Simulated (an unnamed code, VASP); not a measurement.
AlN: VASP beside the unnamed code

File INCAR:

```
ALGO = Normal ; EDIFF = 1E-7
ENCUT = 520 ; ISIF = 2
ISMEAR = 0 ; LASPH = True
LCHARG = True ; LELF = True
LREAL = False ; LVHAR = True
LWAVE = False ; NBANDS = 16
NELM = 80 ; PREC = Accurate
SIGMA = 0.05
```

The input KPOINTS:

```
k-points
0
Gamma
  9 9 6
```

Contents of POSCAR:

```
AlN
1.0
    3.1939629070      0.0000000000      0.0000000000
   -1.5969814535      2.7660530162      0.0000000000
    0.0000000000      0.0000000000      3.9981702366
Al N
2 2
Direct
    0.3333333333      0.6666666667      0.7773448474
    0.6666666667      0.3333333333      0.2773448474
    0.3333333333      0.6666666667      0.1973259047
    0.6666666667      0.3333333333      0.6973259047
```

Input for the unnamed code:

```yaml
crystal:
  lattice:
    - [3.193962907, 0.0, 0.0]
    - [-1.5969814535, 2.7660530162, 0.0]
    - [0.0, 0.0, 3.9981702366]
  atoms:
    - { symbol: Al, position: [0.3333333333, 0.6666666667, 0.7773448474] }
    - { symbol: Al, position: [0.6666666667, 0.3333333333, 0.2773448474] }
    - { symbol: "N", position: [0.3333333333, 0.6666666667, 0.1973259047] }
    - { symbol: "N", position: [0.6666666667, 0.3333333333, 0.6973259047] }
basis:
  ecutwfc: 520.0
kpoints:
  mp_grid: { grid: [9, 9, 6] }
hamiltonian:
  xc: lda
  pseudopotentials: { kind: paw, paw: { folder: soft_1 } }
scf:
  occupations: { method: gaussian, width: 0.05 }
output:
  forces: true
  stress: true
  eigenvalues: true
```

Change from the starting cell: mode 4 frozen in at -0.216 Å, equal normal strain along x, y and z -0.0250.

Alike in both runs: task single point; functional LDA; k mesh 9 × 9 × 6; occupations gaussian, width 0.05 eV; no spin polarisation.

```csv
,VASP,unnamed code
version,VASP 6.6.1,unnamed code
potentials or method,"VASP PAW LDA potentials, release 64 (Al, N), cutoff 520 eV","scalar-relativistic, plane waves, PAW"
valence electrons in the cell,16,16
```

The unnamed code gave:

- gap on the k mesh at the Fermi level (eV): 4.50
- least direct gap on the mesh (eV): 4.58
- pressure (GPa): 35.8
- traceless stress, the component that is largest in VASP (GPa): 48.63
- rms of the force components (eV/Å): 2.363

Problem. Which values does VASP return?

Solution. gap on the k mesh at the Fermi level (eV): 4.46; least direct gap on the mesh (eV): 4.58; pressure (GPa): 37.1; traceless stress, the component that is largest in VASP (GPa): 49.50; rms of the force components (eV/Å): 2.425.

LDA's correlation is that of Perdew and Zunger in VASP and of Perdew and Wang (1992) in the unnamed code. Atom by atom the forces differ by 0.062 eV/Å (rms over components). Both programs put the cell under a high pressure, so it lies far from rest at this level.

How long it took:

- unnamed code: 1 s of wall time on 1 thread of an AMD EPYC 9R45 (Zen 5), started by `dft run input.yaml --threads 1 --pin off --max-ram 2048MiB --backend cpu --events-out ev --progress --plain --runs-dir out`.

Each time is that of a single run on a shared host, so it is rough. A time includes anything else that the run computed. The unnamed code was a development build.
